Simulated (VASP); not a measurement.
Write the native input for VASP 6.6.1 that does the following.

* Task: single point
* Functional: PBE
* Potentials or basis: VASP PAW PBE potentials, release 64 (Ba_sv)
* Cutoff: 400 eV
* k mesh: 6 × 4 × 1
* Occupations: gaussian, width 0.1 eV
* Spin: no spin polarisation
* Dipole correction: yes
* Further INCAR settings: ALGO = Normal; EDIFF = 1e-06; NBANDS = 11; NELMDL = -8

The structure of Ba lies in POSCAR:

```
Ba
1.0
    4.1623354191      0.0000000000      0.0000000000
    0.0000000000      4.1070056931      0.0000000000
    0.0000000000      0.0000000000     23.8000000000
Ba
1
Direct
    0.0000000000      0.5000000000      0.2941176471
```

The cell was generated, and may not be a known phase.

The input as run:

INCAR

```
SYSTEM = Ba
ALGO = Normal ; DIPOL = 0.5 0.5 0.294
EDIFF = 1E-6 ; ENCUT = 400
GGA = PE ; GGA_COMPAT = .False.
IDIPOL = 3 ; ISIF = 2
ISMEAR = 0 ; LASPH = .True.
LCHARG = .False. ; LDIPOL = .True.
LREAL = .False. ; LWAVE = .False.
NBANDS = 11 ; NELM = 120
NELMDL = -8 ; PREC = Accurate
SIGMA = 0.1
```

KPOINTS

```
k-points
0
Gamma
  6 4 1
  0 0 0
```

Potentials or basis: VASP PAW PBE potentials, release 64 (Ba_sv).

Command:

```console
$ cat potpaw_PBE.64/Ba_sv/POTCAR > POTCAR
$ mpirun -np 1 vasp_std > vasp.out
```

Results of the run:

The band gap on the k mesh is zero (bands 5 and 6 overlap by 0.16 eV).

Caveat: the k points lie up to 0.38 Å⁻¹ apart; spin-orbit coupling is left out, which moves the levels of the heavy elements.

Run time: 59 s on 1 thread of Intel Xeon 8481C, on a shared host, peak memory 0.34 GiB.
